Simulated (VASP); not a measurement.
GaP: single point with r2SCAN

Crystal: GaP.

```
Ga P
1.0
     2.73500   -2.73500    0.00000
     0.00000    0.00000    5.47000
    -2.71169   -2.71169    0.00000
Ga P
2 2
Direct
  0.00000 0.99941 0.00000
  0.50000 0.49941 0.50000
  0.00000 0.25059 0.50000
  0.50000 0.75059 0.00000
```

```
Program                : VASP 6.6.1
Task                   : single point
Functional             : r2SCAN
Potentials or basis    : VASP PAW PBE potentials, release 64 (Ga_d, P)
Cutoff                 : 440 eV
k mesh                 : 4 × 3 × 4
Occupations            : fermi-dirac, width 0.05 eV
Spin                   : no spin polarisation
Dipole correction      : no
Further INCAR settings : ALGO = Normal; EDIFF = 1e-06; NBANDS = 26
```

```
Pressure               : -0.1 GPa
Band gap on the k mesh : 1.85 eV
```

Stress tensor (GPa, compression positive):
```
 0.33  0.63  0.00
 0.63  0.33  0.00
 0.00  0.00 -0.95
```

Levels at points of the mesh, in eV from the valence-band top:
```
           k point  band 14  band 15  band 16  band 17  band 18  band 19  band 20  band 21  band 22  band 23
(0.00, 0.00, 0.00)    -2.87    -2.76    -0.07    -0.06     0.00     1.86     2.11     2.28     4.08     4.16
(0.50, 0.00, 0.00)    -5.61    -3.57    -3.57    -1.24    -1.24     3.56     3.56     6.10     6.10     6.23
(0.00, 0.00, 0.50)    -5.60    -3.55    -3.55    -1.31    -1.31     3.44     3.44     6.05     6.05     6.17
(0.50, 0.00, 0.50)    -6.98    -2.85    -2.85    -2.84    -2.84     1.85     1.85     2.04     2.04    11.27
```

It took 89 s on 1 thread of Intel(R) Xeon(R) Processor (Emerald Rapids) (shared host), peak memory 0.19 GiB.

Caveat: the PAW data sets were made with another functional, which shifts forces and pressure a little. A k mesh can miss the band edges.
